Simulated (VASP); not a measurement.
Write the native input for VASP 6.6.1 that does the following.

```
Task                   : single point
Functional             : PBEsol
Potentials or basis    : VASP PAW PBE potentials, release 64 (Th, Si)
Cutoff                 : 520 eV
k mesh                 : 8 × 8 × 8
Occupations            : gaussian, width 0.05 eV
Spin                   : no spin polarisation
Dipole correction      : no
Further INCAR settings : ALGO = Normal; EDIFF = 1e-07; NBANDS = 21
```

The structure of Th2Si lies in POSCAR:

```
Th2Si
1.0
    0.0000000000      3.4746373225      3.4746373225
    3.4746373225      0.0000000000      3.4746373225
    3.4746373225      3.4746373225      0.0000000000
Th Si
2 1
Direct
    0.2500000000      0.2500000000      0.2500000000
    0.7500000000      0.7500000000      0.7500000000
    0.0000000000      0.0000000000      0.0000000000
```

These files were run (other wordings do the same):

INCAR

```
  PREC = Accurate
  ENCUT = 520
  EDIFF = 1E-7
  ISMEAR = 0
  SIGMA = 0.05
  LREAL = F
  LASPH = T
  NELM = 100
  ALGO = Normal
  ISIF = 2
  LWAVE = F
  LCHARG = F
  GGA = PS
  NBANDS = 21
```

KPOINTS

```
regular mesh
0
Gamma
  8 8 8
```

Potentials or basis: VASP PAW PBE potentials, release 64 (Th, Si).

Launch:

```bash
$ cat potpaw_PBE.64/Th/POTCAR potpaw_PBE.64/Si/POTCAR > POTCAR
$ mpirun -np 1 vasp_std > vasp.out
```

It gave:

* Pressure: 0.4 GPa
* Band gap on the k mesh: zero (bands 14 and 15 overlap by 1.22 eV)

Caveat: the PAW data sets were made with another functional, which shifts forces and pressure a little; spin-orbit coupling is left out, which moves the levels of the heavy elements.

It took 110 s on 1 thread of AMD EPYC 7R13 Processor (Zen 3) (shared host), peak memory 0.22 GiB.
